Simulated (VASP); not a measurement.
# BN (P6_3/mmc) in VASP: further runs

Aim: see how the results for BN move with the level of theory and the settings. Levels: r2SCAN, PBEsol. Tasks: single point.

Program: VASP 6.6.1. These are calculated values, not measurements. Logs are shortened: lines on timing, memory, paths and dates and some standing lists are left out, and cuts for length are marked.

## 1. The cell of the first run

The structure is hexagonal, space group P6_3/mmc (No. 194). Conventional cell: a = 2.491 Å, b = 2.491 Å, c = 4.001 Å, α = 90.00°, β = 90.00°, γ = 120.00°. B (site symmetry -3m) has 6 N at 1.75 Å and 2 B at 2.00 Å within 2.3 Å. N (site symmetry -6m2) has 6 B at 1.75 Å within 2.3 Å.

## 2. Single point, r2SCAN

File POSCAR:

```
BN
1.0
    2.4913353474      0.0000000000      0.0000000000
   -1.2456676737      2.1575597002      0.0000000000
    0.0000000000      0.0000000000      4.0010591824
B N
2 2
Direct
    0.0000000000      0.0000000000      0.0000000000
    0.0000000000      0.0000000000      0.5000000000
    0.3333333333      0.6666666667      0.2500000000
    0.6666666667      0.3333333333      0.7500000000
```

File INCAR.step1:

```
SYSTEM = BN
PREC = Accurate
ENCUT = 660
ISMEAR = 0
SIGMA = 0.2
LREAL = .FALSE.
LASPH = .TRUE.
NELM = 120
NBANDS = 16
GGA = PE
ALGO = Normal
EDIFF = 1E-5
LWAVE = .TRUE.
LCHARG = .FALSE.
GGA_COMPAT = .FALSE.
```

File INCAR.step2:

```
SYSTEM = BN
PREC = Accurate
ENCUT = 660
EDIFF = 1E-6
ISMEAR = 0
SIGMA = 0.2
LREAL = .FALSE.
LASPH = .TRUE.
NELM = 120
ALGO = Normal
ISIF = 2
LWAVE = .FALSE.
LCHARG = .TRUE.
METAGGA = R2SCAN
LMIXTAU = .TRUE.
LELF = .TRUE.
LVHAR = .TRUE.
NBANDS = 16
ISTART = 1
GGA_COMPAT = .FALSE.
```

File KPOINTS:

```
regular mesh
0
G
  9 9 4
  0 0 0
```

Potentials or basis: VASP PAW PBE potentials, release 64 (B, N).

On the command line:

```console
cat potpaw_PBE.64/B/POTCAR potpaw_PBE.64/N/POTCAR > POTCAR
cp INCAR.step1 INCAR
mpirun -np 1 vasp_std > vasp.out
cp INCAR.step2 INCAR
mpirun -np 1 vasp_std > vasp.out
```

OUTCAR:

```text
SYSTEM = BN
   PREC = Accurate
   ENCUT = 660
   EDIFF = 1E-6
   ISMEAR = 0
   LREAL = .FALSE.
   LASPH = .TRUE.
   NELM = 120
   ISIF = 2
   METAGGA = R2SCAN
   ISTART = 1

 ion  position               nearest neighbor table
   1  0.000  0.000  0.000-   3 1.75   4 1.75   4 1.75   3 1.75   4 1.75   3 1.75   2 2.00   2 2.00

   2  0.000  0.000  0.500-   3 1.75   4 1.75   4 1.75   3 1.75   4 1.75   3 1.75   1 2.00   1 2.00

   3  0.333  0.667  0.250-   1 1.75   2 1.75   1 1.75   2 1.75   1 1.75   2 1.75
   4  0.667  0.333  0.750-   1 1.75   2 1.75   1 1.75   2 1.75   1 1.75   2 1.75

  LATTYP: Found a hexagonal cell.
 ALAT       =     2.4913353474
 C/A-ratio  =     1.6059898105

  Lattice vectors:

 A1 = (   2.4913353474,   0.0000000000,   0.0000000000)
 A2 = (  -1.2456676737,   2.1575597002,   0.0000000000)
 A3 = (   0.0000000000,   0.0000000000,   4.0010591824)

Analysis of symmetry for initial positions (statically):
=====================================================================
 Subroutine PRICEL returns:
 Original cell was already a primitive cell.

 Routine SETGRP: Setting up the symmetry group for a
 hexagonal supercell.

 Subroutine GETGRP returns: Found 24 space group operations
 (whereof 12 operations were pure point group operations)
 out of a pool of 24 trial point group operations.

The static configuration has the point symmetry D_3d.
 The point group associated with its full space group is D_6h.

Analysis of symmetry for dynamics (positions and initial velocities):
=====================================================================
 Subroutine PRICEL returns:
 Original cell was already a primitive cell.

 Routine SETGRP: Setting up the symmetry group for a
 hexagonal supercell.

 Subroutine GETGRP returns: Found 24 space group operations
 (whereof 12 operations were pure point group operations)
 out of a pool of 24 trial point group operations.

The dynamic configuration has the point symmetry D_3d.
 The point group associated with its full space group is D_6h.

 Subroutine INISYM returns: Found 24 space group operations
 (whereof 12 operations are pure point group operations),
 and found     1 'primitive' translations

----------------------------------------------------------------------------------------

                                     Primitive cell

  volume of cell :      21.5065

[... 94 lines left out ...]
   EDIFFG = 0.1E-04   stopping-criterion for IOM
   NSW    =      0    number of steps for IOM
   IBRION =     -1    ionic relax: 0-MD 1-quasi-New 2-CG
   NFREE  =      0    steps in history (QN), initial steepest desc. (CG)
   ISIF   =      2    stress and relaxation
   ISYM   =      2    0-nonsym 1-usesym 2-fastsym
   POTIM  = 0.5000    time-step for ionic-motion
   TEBEG  =    0.0;   TEEND  =   0.0 temperature during run
   PSTRESS=    0.0 pullay stress
   NELECT =      16.0000    total number of electrons
   NUPDOWN=      -1.0000    fix difference up-down
   EMIN   =  10.00;   EMAX   =-10.00  energy-range for DOS
   EFERMI =   0.00;   METHOD = LEGACY
   ISMEAR =     0;   SIGMA  =   0.20  broadening in eV -4-tet -1-fermi 0-gaus
   EFERMI_NEDOS =   21; number of points for ismear=-14 and -15
   IALGO  =     38    algorithm
   IMIX   =      4    mixing-type and parameters
     AMIX     =   0.40;   BMIX     =  1.00
     AMIX_MAG =   1.60;   BMIX_MAG =  1.00
  volume/ion in A,a.u.               =       5.38        36.28
  Fermi-wavevector in a.u.,A,eV,Ry     =   1.483400  2.803219 29.939272  2.200474
  Thomas-Fermi vector in A             =   2.597066
   LORBIT       =      0    0 simple, 1 ext, 2 COOP (PROOUT), +10 PAW based schemes
   METAGGA = R2SCAN    functional components
   LHFCALC =     F    Hartree Fock is set to
   AEXX    =    0.0000 exact exchange contribution
   IVDW    =     0    specifies the selected vdW correction
   LEPSILON=     F    determine dielectric tensor
   LRPA    =     F    only Hartree local field effects (RPA)
 non-spin polarized calculation
 Gauss-broadening in eV      SIGMA  =   0.20
  energy-cutoff  :      660.00
  volume of cell :       21.51
 maximum number of plane-waves:       838
 NGX is ok and might be reduce to    24

 number of electron      15.9999999 magnetization

 Free energy of the ion-electron system (eV)
  ---------------------------------------------------
  ext. energy  EPLUGINS =         0.00000000
  ---------------------------------------------------
  free energy    TOTEN  =       -30.84348340 eV

  energy without entropy =      -30.84348340  energy(sigma->0) =      -30.84348340

 E-fermi :  10.9038     XC(G=0): -14.6234

 val. band max:       10.0084750790   @ k =   0.2222   0.0000   0.0000
 cond. band min:      11.8624224443   @ k =   0.3333   0.3333   0.0000
 fundamental gap:      1.8539473653
 Fermi energy:        10.9038499695

 k-point     1 :       0.0000    0.0000    0.0000
  band No.  band energies     occupation
      1     -13.4323      2.00000
      2      -8.1345      2.00000
      3      -2.6686      2.00000
      4       8.5943      2.00000
      5       8.5943      2.00000
      6       9.3259      2.00000
[... 433 lines left out ...]
      3      -2.0149      2.00000
      4       0.2243      2.00000
      5       0.8572      2.00000
      6       0.8572      2.00000
[... 8 lines left out ...]
     15      26.2093      0.00000
     16      26.2093      0.00000

 [... further k-points ...]

------------------------ aborting loop because EDIFF is reached ----------------------------------------

  FORCE on cell =-STRESS in cart. coord.  units (eV):
  Direction    XX          YY          ZZ          XY          YZ          ZX
  --------------------------------------------------------------------------------------
  -------------------------------------------------------------------------------------
  Total        0.0689163      0.0689163      0.0432110      0.0000000     -0.0000000      0.0000000
  in kB        5.1340796      5.1340796      3.2191021      0.0000000     -0.0000000      0.0000000
  external PRESSURE =       4.4957537 kB  Pullay stress =       0.0000000 kB

 VOLUME and BASIS-vectors are now :
 -----------------------------------------------------------------------------
  energy-cutoff  :      660.00
  volume of cell :       21.51
      direct lattice vectors                 reciprocal lattice vectors
     2.491335347  0.000000000  0.000000000     0.401391166  0.231743298  0.000000000
    -1.245667674  2.157559700  0.000000000     0.000000000  0.463486595  0.000000000
     0.000000000  0.000000000  4.001059182     0.000000000  0.000000000  0.249933819

 POSITION                                       TOTAL-FORCE (eV/Angst)
 -----------------------------------------------------------------------------------
      0.00000      0.00000      0.00000         0.000000      0.000000      0.000000
      0.00000      0.00000      2.00053         0.000000      0.000000      0.000000
     -0.00000      1.43837      1.00026         0.000000     -0.000000      0.000000
      1.24567      0.71919      3.00079        -0.000000      0.000000     -0.000000
 -----------------------------------------------------------------------------------
    total drift:                               -0.000000      0.000000     -0.000000

  FREE ENERGIE OF THE ION-ELECTRON SYSTEM (eV)
  ---------------------------------------------------
  free  energy   TOTEN  =       -30.8434833964 eV

  energy  without entropy=      -30.8434833964  energy(sigma->0) =      -30.84348340
```

OUTCAR.step1:

```text
SYSTEM = BN
   PREC = Accurate
   ENCUT = 660
   ISMEAR = 0
   LREAL = .FALSE.
   LASPH = .TRUE.
   NELM = 120
[... 689 lines left out ...]
      0.00000      0.00000      2.00053         0.000000      0.000000     -0.000000
     -0.00000      1.43837      1.00026         0.000000      0.000000      0.000000
      1.24567      0.71919      3.00079        -0.000000      0.000000      0.000000
 -----------------------------------------------------------------------------------
    total drift:                               -0.000000      0.000000     -0.000000

  FREE ENERGIE OF THE ION-ELECTRON SYSTEM (eV)
  ---------------------------------------------------
  free  energy   TOTEN  =       -27.8548150044 eV

  energy  without entropy=      -27.8548150042  energy(sigma->0) =      -27.85481500
```

It took 75 s on 1 thread of Intel Xeon 8481C, shared host; peak memory 0.16 GiB.

What came out:

* Free energy: -30.8435 eV
* Pressure: 0.4 GPa
* Band gap on the k mesh: 1.85 eV (least direct gap 5.88 eV)

Caveat: the PAW data sets were made with another functional, which shifts forces and pressure a little. A k mesh can miss the band edges.

## 3. Single point, PBEsol

File INCAR:

```
SYSTEM = BN
PREC = Accurate ; ENCUT = 600
EDIFF = 1E-6 ; ISMEAR = 0
SIGMA = 0.01 ; LREAL = .False.
LASPH = .True. ; NELM = 120
ALGO = Normal ; ISIF = 2
LWAVE = .False. ; LCHARG = .False.
GGA = PS ; NBANDS = 16
GGA_COMPAT = .False.
```

File KPOINTS:

```
Automatic mesh
0
Gamma
  9 9 4
  0 0 0
```

POSCAR is that of step 2.

Potentials or basis: VASP PAW PBE potentials, release 64 (B, N).

On the command line:

```console
cat potpaw_PBE.64/B/POTCAR potpaw_PBE.64/N/POTCAR > POTCAR
mpirun -np 1 vasp_std > vasp.out
```

Wall time 12 s (1 thread of Intel Xeon 8481C, shared host); peak memory 0.14 GiB.

It converged, with:

```yaml
Free_energy: -29.8936 eV
Pressure: -2.2 GPa
Band_gap_on_the_k_mesh: 1.62 eV (least direct gap 5.39 eV)
```

Stress tensor (GPa, compression positive):
```
-3.51  0.00  0.00
 0.00 -3.51  0.00
 0.00  0.00  0.44
```

Levels at points of the mesh, in eV from the valence-band top:
| k point | band 5 | band 6 | band 7 | band 8 | band 9 | band 10 | band 11 | band 12 |
| --- | --- | --- | --- | --- | --- | --- | --- | --- |
| (0.00, 0.00, 0.00) | -1.42 | -0.65 | -0.65 | -0.14 | 5.85 | 8.28 | 8.37 | 8.37 |
| (0.00, 0.00, 0.50) | -0.92 | -0.92 | -0.92 | -0.92 | 7.13 | 7.13 | 7.79 | 7.79 |

Caveat: the PAW data sets were made with another functional, which shifts forces and pressure a little. A k mesh can miss the band edges.

## 4. Single point, r2SCAN

POSCAR is that of step 3.

INCAR.step1: that of step 2 with these lines changed.

```diff
@@ -3,4 +3,4 @@
 ENCUT = 660
-ISMEAR = 0
-SIGMA = 0.2
+ISMEAR = 1
+SIGMA = 0.001
 LREAL = .FALSE.
```

File INCAR.step2:

```
SYSTEM = BN
PREC = Accurate
ENCUT = 660
EDIFF = 1E-6
ISMEAR = 1
SIGMA = 0.001
LREAL = .FALSE.
LASPH = .TRUE.
NELM = 120
ALGO = Normal
ISIF = 2
LWAVE = .FALSE.
LCHARG = .FALSE.
METAGGA = R2SCAN
LMIXTAU = .TRUE.
NBANDS = 16
ISTART = 1
GGA_COMPAT = .FALSE.
```

File KPOINTS:

```
regular mesh
0
G
  9 9 4
  0 0 0
```

On the command line:

```console
cat potpaw_PBE.64/B/POTCAR potpaw_PBE.64/N/POTCAR > POTCAR
cp INCAR.step1 INCAR
mpirun -np 1 vasp_std > vasp.out
cp INCAR.step2 INCAR
mpirun -np 1 vasp_std > vasp.out
```

It took 87 s on 1 thread of Intel Xeon (Emerald Rapids), shared host; peak memory 0.16 GiB.

The run converged. Its results:

```
Free energy            : -30.8435 eV
Pressure               : 0.4 GPa
Band gap on the k mesh : 1.85 eV (least direct gap 5.88 eV)
```

Stress tensor (GPa, compression positive):
```
0.51 0.00 0.00
0.00 0.51 0.00
0.00 0.00 0.32
```

Levels at points of the mesh, in eV from the valence-band top:
| k point | band 4 | band 5 | band 6 | band 7 | band 8 | band 9 | band 10 | band 11 | band 12 | band 13 |
| --- | --- | --- | --- | --- | --- | --- | --- | --- | --- | --- |
| (0.00, 0.00, 0.00) | -1.41 | -1.41 | -0.68 | -0.68 | -0.12 | 6.38 | 8.71 | 9.27 | 9.27 | 9.47 |
| (0.00, 0.00, 0.50) | -6.26 | -0.93 | -0.93 | -0.93 | -0.93 | 7.68 | 7.68 | 8.57 | 8.57 | 8.57 |

Caveat: the PAW data sets were made with another functional, which shifts forces and pressure a little. A k mesh can miss the band edges.

## 5. Summary

| level | cutoff (eV) | smearing | gap on the mesh (eV) | pressure (GPa) |
| --- | --- | --- | --- | --- |
| r2SCAN | 660 | gaussian 0.2 eV | 1.85 | 0.4 |
| PBEsol | 600 | gaussian 0.01 eV | 1.62 | -2.2 |
| r2SCAN | 660 | methfessel-paxton 0.001 eV | 1.85 | 0.4 |

Alike in all rows: task single point; potentials or basis VASP PAW PBE potentials, release 64 (B, N); no spin polarisation; cell as given; k mesh 9 × 9 × 4.

On the cell as given the gap runs from 1.62 eV (PBEsol) to 1.85 eV (r2SCAN). The pressure there spans -2.2 GPa (PBEsol) to 0.4 GPa (r2SCAN); a positive pressure means that this level wants a larger cell, a negative one a smaller.

Caveats: the PAW data sets were made with another functional, which shifts forces and pressure a little.

Absolute energies hang on the potentials; compare differences alone.
